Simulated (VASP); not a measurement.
# WS2 in VASP: further runs

WS2 is run at these levels: HSE06; tasks: single point.

Everything below comes from runs of VASP 6.6.1. Logs are shortened: lines on timing, memory, paths and dates and some standing lists are left out, and cuts for length are marked.

## Step 1: The cell of the first run

The cell holds a slab with vacuum, 3 atoms: a = 3.085 Å, b = 3.085 Å, c = 30.833 Å, α = 90.00°, β = 90.00°, γ = 120.00°.

## Step 2: Single point, HSE06 (strain -3.0%)

Contents of POSCAR:

```
WS2
1.0
    3.0849016993      0.0000000000      0.0000000000
   -1.5424508496      2.6716032398      0.0000000000
    0.0000000000      0.0000000000     30.8325707176
W S
1 2
Direct
    0.3333333333      0.6666666667      0.2918991116
    0.6666666667      0.3333333333      0.3435625034
    0.6666666667      0.3333333333      0.2402357198
```

Contents of INCAR.step1:

```
SYSTEM = WS2
PREC     = Accurate       ! precision mode
ENCUT    = 520            ! plane-wave cutoff, eV
EDIFF    = 1E-5           ! SCF threshold, eV
ISMEAR   = 0              ! smearing method
SIGMA    = 0.01           ! smearing width, eV
LREAL    = .False.        ! projectors in reciprocal space
LASPH    = .True.         ! aspherical terms in the spheres
NELM     = 60             ! most SCF steps
ALGO     = Normal         ! electronic algorithm
ISIF     = 2              ! what is computed and relaxed
LWAVE    = .True.         ! write WAVECAR
LCHARG   = .False.        ! write CHGCAR
LDIPOL   = .True.       
IDIPOL   = 3            
DIPOL    = 0.5 0.5 0.292
GGA      = PE             ! functional
NBANDS   = 20             ! bands
```

Contents of INCAR.step2:

```
SYSTEM = WS2
PREC     = Accurate       ! precision mode
ENCUT    = 520            ! plane-wave cutoff, eV
EDIFF    = 1E-7           ! SCF threshold, eV
ISMEAR   = 0              ! smearing method
SIGMA    = 0.01           ! smearing width, eV
LREAL    = .False.        ! projectors in reciprocal space
LASPH    = .True.         ! aspherical terms in the spheres
NELM     = 60             ! most SCF steps
ALGO     = Normal         ! electronic algorithm
ISIF     = 2              ! what is computed and relaxed
LWAVE    = .False.        ! write WAVECAR
LCHARG   = .False.        ! write CHGCAR
LDIPOL   = .True.       
IDIPOL   = 3            
DIPOL    = 0.5 0.5 0.292
GGA      = PE             ! functional
LHFCALC  = .True.         ! exact exchange
HFSCREEN = 0.2079         ! screening, 1/A
PRECFOCK = Normal       
ISTART   = 1            
NBANDS   = 20             ! bands
```

Contents of KPOINTS:

```
regular mesh
0
Gamma
  6 6 1
  0 0 0
```

Potentials or basis: VASP PAW PBE potentials, release 64 (W_sv, S).

Launch:

```bash
cat potpaw_PBE.64/W_sv/POTCAR potpaw_PBE.64/S/POTCAR > POTCAR
cp INCAR.step1 INCAR
mpirun -np 1 vasp_std > vasp.out
cp INCAR.step2 INCAR
mpirun -np 1 vasp_std > vasp.out
```

OUTCAR:

```text
SYSTEM = WS2
   PREC = Accurate
   ENCUT = 520
   EDIFF = 1E-7
   ISMEAR = 0
   LREAL = .False.
   LASPH = .True.
   NELM = 60
   ISIF = 2
   GGA = PE
   LHFCALC = .True.
   HFSCREEN = 0.2079
   PRECFOCK = Normal
   ISTART = 1

 ion  position               nearest neighbor table
   1  0.333  0.667  0.292-   2 2.39   3 2.39   2 2.39   3 2.39   2 2.39   3 2.39
   2  0.667  0.333  0.344-   1 2.39   1 2.39   1 2.39
   3  0.667  0.333  0.240-   1 2.39   1 2.39   1 2.39

  LATTYP: Found a hexagonal cell.
 ALAT       =     3.0849016993
 C/A-ratio  =     9.9946687846

  Lattice vectors:

 A1 = (   3.0849016993,   0.0000000000,   0.0000000000)
 A2 = (  -1.5424508496,   2.6716032398,   0.0000000000)
 A3 = (   0.0000000000,   0.0000000000,  30.8325707176)

Analysis of symmetry for initial positions (statically):
=====================================================================
 Subroutine PRICEL returns:
 Original cell was already a primitive cell.

 Routine SETGRP: Setting up the symmetry group for a
 hexagonal supercell.

 Subroutine GETGRP returns: Found 12 space group operations
 (whereof  6 operations were pure point group operations)
 out of a pool of 24 trial point group operations.

The static configuration has the point symmetry C_3v.
 The point group associated with its full space group is D_3h.

Analysis of symmetry for dynamics (positions and initial velocities):
=====================================================================
 Subroutine PRICEL returns:
 Original cell was already a primitive cell.

 Routine SETGRP: Setting up the symmetry group for a
 hexagonal supercell.

 Subroutine GETGRP returns: Found 12 space group operations
 (whereof  6 operations were pure point group operations)
 out of a pool of 24 trial point group operations.

The dynamic configuration has the point symmetry C_3v.
 The point group associated with its full space group is D_3h.

 Subroutine INISYM returns: Found 12 space group operations
 (whereof  6 operations are pure point group operations),
 and found     1 'primitive' translations

----------------------------------------------------------------------------------------

                                     Primitive cell

  volume of cell :     254.1107

  direct lattice vectors                    reciprocal lattice vectors
     3.084901699  0.000000000  0.000000000     0.324159438  0.187153539  0.000000000
    -1.542450850  2.671603240  0.000000000     0.000000000  0.374307077  0.000000000
     0.000000000  0.000000000 30.832570718     0.000000000  0.000000000  0.032433235

  length of vectors
     3.084901699  3.084901699 30.832570718     0.374307077  0.374307077  0.032433235

  position of ions in fractional coordinates (direct lattice)
     0.333333333  0.666666667  0.291899112
     0.666666667  0.333333333  0.343562503
     0.666666667  0.333333333  0.240235720

  ion indices of the primitive-cell ions
   primitive index   ion index
                 1           1
                 2           2
                 3           3

----------------------------------------------------------------------------------------

 KPOINTS: regular mesh

Automatic generation of k-mesh.
 Grid dimensions read from file:
 generate k-points for:    6    6    1

 Generating k-lattice:

  Cartesian coordinates                     Fractional coordinates (reciprocal lattice)
     0.054026573  0.031192256  0.000000000     0.166666667  0.000000000  0.000000000
     0.000000000  0.062384513  0.000000000     0.000000000  0.166666667  0.000000000
     0.000000000  0.000000000  0.032433235     0.000000000  0.000000000  1.000000000

  Length of vectors
     0.062384513  0.062384513  0.032433235

  Shift w.r.t. Gamma in fractional coordinates (k-lattice)
     0.000000000  0.000000000  0.000000000

 Subroutine IBZKPT returns following result:
 ===========================================

 Found      7 irreducible k-points:

 Following reciprocal coordinates:
            Coordinates               Weight
  0.000000  0.000000  0.000000      1.000000
  0.166667  0.000000  0.000000      6.000000
  0.333333  0.000000  0.000000      6.000000
  0.500000 -0.000000  0.000000      3.000000
  0.166667  0.166667  0.000000      6.000000
  0.333333  0.166667  0.000000     12.000000
  0.333333  0.333333  0.000000      2.000000
   k-points           NKPTS =      7   k-points in BZ     NKDIM =     36   number of bands    NBANDS=     20
   number of dos      NEDOS =    301   number of ions     NIONS =      3
   total plane-waves  NPLWV = 138240
   dimension x,y,z NGX =    24 NGY =   24 NGZ =  240
   dimension x,y,z NGXF=    48 NGYF=   48 NGZF=  480
   ions per type =               1   2
   NGX,Y,Z   is equivalent  to a cutoff of  12.93, 12.93, 12.94 a.u.
   NGXF,Y,Z  is equivalent  to a cutoff of  25.87, 25.87, 25.88 a.u.
 SYSTEM =  WS2
   PREC   = accura    normal or accurate (medium, high low for compatibility)
   ISTART =      1    job   : 0-new  1-cont  2-samecut
   ICHARG =      0    charge: 1-file 2-atom 10-const
   ISPIN  =      1    spin polarized calculation?
   LNONCOLLINEAR =      F non collinear calculations
   LSORBIT =      F    spin-orbit coupling
   LASPH  =      T    aspherical Exc in radial PAW
   ENCUT  =  520.0 eV  38.22 Ry    6.18 a.u.   5.74  5.74 57.33*2*pi/ulx,y,z
   NELM   =     60;   NELMIN=  2; NELMDL=  0     # of ELM steps
   EDIFF  = 0.1E-06   stopping-criterion for ELM
   LREAL  =      F    real-space projection
   EDIFFG = 0.1E-05   stopping-criterion for IOM
   NSW    =      0    number of steps for IOM
   IBRION =     -1    ionic relax: 0-MD 1-quasi-New 2-CG
   NFREE  =      0    steps in history (QN), initial steepest desc. (CG)
   ISIF   =      2    stress and relaxation
   ISYM   =      3    0-nonsym 1-usesym 2-fastsym
   POTIM  = 0.5000    time-step for ionic-motion
   TEBEG  =    0.0;   TEEND  =   0.0 temperature during run
   PSTRESS=    0.0 pullay stress
   NELECT =      26.0000    total number of electrons
   NUPDOWN=      -1.0000    fix difference up-down
   EMIN   =  10.00;   EMAX   =-10.00  energy-range for DOS
   EFERMI =   0.00;   METHOD = LEGACY
   ISMEAR =     0;   SIGMA  =   0.01  broadening in eV -4-tet -1-fermi 0-gaus
   EFERMI_NEDOS =   21; number of points for ismear=-14 and -15
   IALGO  =     38    algorithm
   IMIX   =      1    mixing-type and parameters
     AMIX     =   0.40;   BMIX     =  1.00
     AMIX_MAG =   1.60;   BMIX_MAG =  1.00
  volume/ion in A,a.u.               =      84.70       571.61
  Fermi-wavevector in a.u.,A,eV,Ry     =   0.765699  1.446962  7.977034  0.586295
  Thomas-Fermi vector in A             =   1.865877
   LORBIT       =      0    0 simple, 1 ext, 2 COOP (PROOUT), +10 PAW based schemes
   GGA     = PE    functional components
   LHFCALC =     T    Hartree Fock is set to
   PRECFOCK=normal    Normal, Fast or Accurate (Low or Medium for compatibility)
   ENCUT4O =  -1.0   cutoff for four orbital integrals eV
   NKREDX  =     1    reduce k-point grid by
   NKREDY  =     1    reduce k-point grid by
   NKREDZ  =     1    reduce k-point grid by
   AEXX    =    0.2500 exact exchange contribution
   HFSCREEN=    0.2079 screening length (either q_TF or 0.3 A-1)
   HFSCREENC=   0.2079 screening length for correlation (either q_TF or 0.3 A-1)
   ENCUTFOCK=  -1.0 apply spherical cutoff to Coloumb kernel
   IVDW    =     0    specifies the selected vdW correction
   LEPSILON=     F    determine dielectric tensor
   LRPA    =     F    only Hartree local field effects (RPA)
 non-spin polarized calculation
 Gauss-broadening in eV      SIGMA  =   0.01
  energy-cutoff  :      520.00
  volume of cell :      254.11
 maximum number of plane-waves:      6892
 NGX is ok and might be reduce to    24
  NGX = 18; NGY = 18; NGZ =180

 number of electron      26.0000003 magnetization

 dipolmoment           0.000000      0.000000      0.000002 electrons x Angstroem

 Free energy of the ion-electron system (eV)
  ---------------------------------------------------
  ext. energy  EPLUGINS =         0.00000000
  ---------------------------------------------------
  free energy    TOTEN  =       -28.06087982 eV

  energy without entropy =      -28.06087982  energy(sigma->0) =      -28.06087982

 E-fermi :  -3.1721     XC(G=0):  -2.1316

 val. band max:       -3.3775442333   @ k =   0.3333   0.3333   0.0000
 cond. band min:      -0.8921951927   @ k =   0.1667   0.1667   0.0000
 fundamental gap:      2.4853490406
 Fermi energy:        -3.1721476477

 k-point     1 :       0.0000    0.0000    0.0000
  band No.  band energies     occupation
      1     -81.2745      2.00000
      2     -44.1423      2.00000
      3     -43.8236      2.00000
      4     -43.8236      2.00000
      5     -20.1404      2.00000
      6     -18.3505      2.00000
[... 12 lines left out ...]
     19       2.3518      0.00000
     20       2.7194      0.00000

 k-point     2 :       0.1667    0.0000    0.0000
  band No.  band energies     occupation
      1     -81.2663      2.00000
      2     -44.1164      2.00000
      3     -43.9662      2.00000
      4     -43.8563      2.00000
      5     -19.5948      2.00000
      6     -18.1359      2.00000
[... 12 lines left out ...]
     19       2.9486      0.00000
     20       3.3159      0.00000

 k-point     3 :       0.3333    0.0000    0.0000
  band No.  band energies     occupation
      1     -81.2499      2.00000
      2     -44.2425      2.00000
      3     -44.0639      2.00000
      4     -43.9210      2.00000
      5     -18.2959      2.00000
      6     -17.6372      2.00000
[... 12 lines left out ...]
     19       4.4207      0.00000
     20       4.8670      0.00000

 k-point     4 :       0.5000   -0.0000    0.0000
  band No.  band energies     occupation
      1     -81.2417      2.00000
      2     -44.3765      2.00000
      3     -44.0373      2.00000
      4     -43.9530      2.00000
      5     -17.4437      2.00000
      6     -17.3376      2.00000
[... 12 lines left out ...]
     19       5.1212      0.00000
     20       5.4748      0.00000

 k-point     5 :       0.1667    0.1667    0.0000
  band No.  band energies     occupation
      1     -81.2540      2.00000
      2     -44.1481      2.00000
      3     -44.0772      2.00000
      4     -43.9321      2.00000
      5     -18.6599      2.00000
      6     -17.7680      2.00000
[... 12 lines left out ...]
     19       4.0854      0.00000
     20       4.4756      0.00000

 k-point     6 :       0.3333    0.1667    0.0000
  band No.  band energies     occupation
      1     -81.2417      2.00000
      2     -44.3068      2.00000
      3     -44.0376      2.00000
      4     -44.0259      2.00000
      5     -17.4771      2.00000
      6     -17.3122      2.00000
[... 12 lines left out ...]
     19       5.7654      0.00000
     20       5.8835      0.00000

 k-point     7 :       0.3333    0.3333    0.0000
  band No.  band energies     occupation
      1     -81.2376      2.00000
      2     -44.2244      2.00000
      3     -44.1941      2.00000
      4     -44.0246      2.00000
      5     -17.1033      2.00000
      6     -17.0204      2.00000
[... 12 lines left out ...]
     19       4.9057      0.00000
     20       6.8854      0.00000

------------------------ aborting loop because EDIFF is reached ----------------------------------------

 vacuum level on the upper side and lower side of the slab       (xc-potential included)         0.000         0.000

  FORCE on cell =-STRESS in cart. coord.  units (eV):
  Direction    XX          YY          ZZ          XY          YZ          ZX
  --------------------------------------------------------------------------------------
  -------------------------------------------------------------------------------------
  Total        2.2274538      2.2274538     -0.8754379      0.0000000      0.0000000      0.0000000
  in kB       14.0441757     14.0441757     -5.5196673      0.0000000      0.0000000      0.0000000
  external PRESSURE =       7.5228947 kB  Pullay stress =       0.0000000 kB

 VOLUME and BASIS-vectors are now :
 -----------------------------------------------------------------------------
  energy-cutoff  :      520.00
  volume of cell :      254.11
      direct lattice vectors                 reciprocal lattice vectors
     3.084901699  0.000000000  0.000000000     0.324159438  0.187153539  0.000000000
    -1.542450850  2.671603240  0.000000000     0.000000000  0.374307077  0.000000000
     0.000000000  0.000000000 30.832570718     0.000000000  0.000000000  0.032433235

 POSITION                                       TOTAL-FORCE (eV/Angst)
 -----------------------------------------------------------------------------------
     -0.00000      1.78107      9.00000        -0.000000      0.000000      0.000000
      1.54245      0.89053     10.59292         0.000000     -0.000000     -0.264994
      1.54245      0.89053      7.40708        -0.000000     -0.000000      0.264994
 -----------------------------------------------------------------------------------
    total drift:                               -0.000000      0.000000      0.000002

  FREE ENERGIE OF THE ION-ELECTRON SYSTEM (eV)
  ---------------------------------------------------
  free  energy   TOTEN  =       -28.0608798228 eV

  energy  without entropy=      -28.0608798228  energy(sigma->0) =      -28.06087982

 vacuum level on the upper side and lower side of the slab         2.598         2.598
```

Wall time 83 min (1 thread of AMD EPYC 7R43 (Zen 3), shared host); peak memory 0.47 GiB.

Results:

```yaml
Free_energy: -28.0609 eV
Largest_force: 0.265 eV/Å
Band_gap_on_the_k_mesh: 2.49 eV (least direct gap 2.82 eV)
```

Forces on the atoms (eV/Å):
```
W    0.000  0.000  0.000
S    0.000  0.000 -0.265
S    0.000  0.000  0.265
```

Levels at points of the mesh, in eV from the valence-band top:
| k point | band 9 | band 10 | band 11 | band 12 | band 13 | band 14 | band 15 | band 16 | band 17 | band 18 |
| --- | --- | --- | --- | --- | --- | --- | --- | --- | --- | --- |
| (0.00, 0.00, 0.00) | -3.10 | -2.86 | -1.57 | -1.57 | -0.48 | 3.89 | 3.89 | 3.93 | 3.93 | 5.65 |
| (0.50, 0.00, 0.00) | -5.26 | -3.82 | -2.83 | -1.26 | -1.26 | 4.05 | 4.27 | 4.93 | 5.84 | 6.39 |

Caveat: the cell differs from its parent crystal (strain -3.0%); the PAW data sets were made with another functional, which shifts forces and pressure a little; spin-orbit coupling is left out, which moves the levels of the heavy elements.

[end of part 1 of 2]
